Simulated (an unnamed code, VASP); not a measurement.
Rb2Na: VASP beside the unnamed code

```xyz
3
Lattice="0.0000 3.6918 3.6918 3.6918 0.0000 3.6918 3.6918 3.6918 0.0000" Properties=species:S:1:pos:R:3 pbc="T T T"
Rb    1.8459    1.8459    1.8459
Rb    5.5376    5.5376    5.5376
Na    0.0000    0.0000    0.0000
```

Alike in both runs: task relaxation of cell and atoms; functional PBE; k mesh 4 × 4 × 4; occupations gaussian, width 0.1 eV; no spin polarisation.

```csv
,VASP,unnamed code
version,VASP 6.6.1,unnamed code
potentials or method,"VASP PAW PBE potentials, release 64 (Rb_sv, Na_pv), cutoff 600 eV","scalar-relativistic, plane waves, PAW"
valence electrons in the cell,25,27
```

```tsv
	VASP	unnamed code	unnamed code less VASP
gap on the k mesh at the Fermi level, each at its own relaxed structure (eV)	none	none	-
relaxed volume (Å³/atom)	80.84	78.31	-2.529
relaxed cell length with the largest relative difference (Å)	7.000	6.926	-0.0738
```

A gap of «none» marks a metal or a gap that the smearing closes. VASP's potentials hold 25 valence electrons a cell and the unnamed code's 27, so a difference there can come from the potentials and not from the codes.

The k mesh is coarse, so the values compare programs but aren't converged. Noted on VASP's run: the volume moved by over 15 %.

Time and hardware:

- unnamed code: 14 s of wall time on 1 thread of an Arm Neoverse V2, started by `dft run input.yaml --threads 1 --pin off --max-ram 2560MiB --backend cpu --events-out ev --progress --plain --runs-dir out`.

Each run was timed once on a shared host, so it is rough. The unnamed code's time covers its whole relaxation, of 10 steps. The unnamed code was a development build.
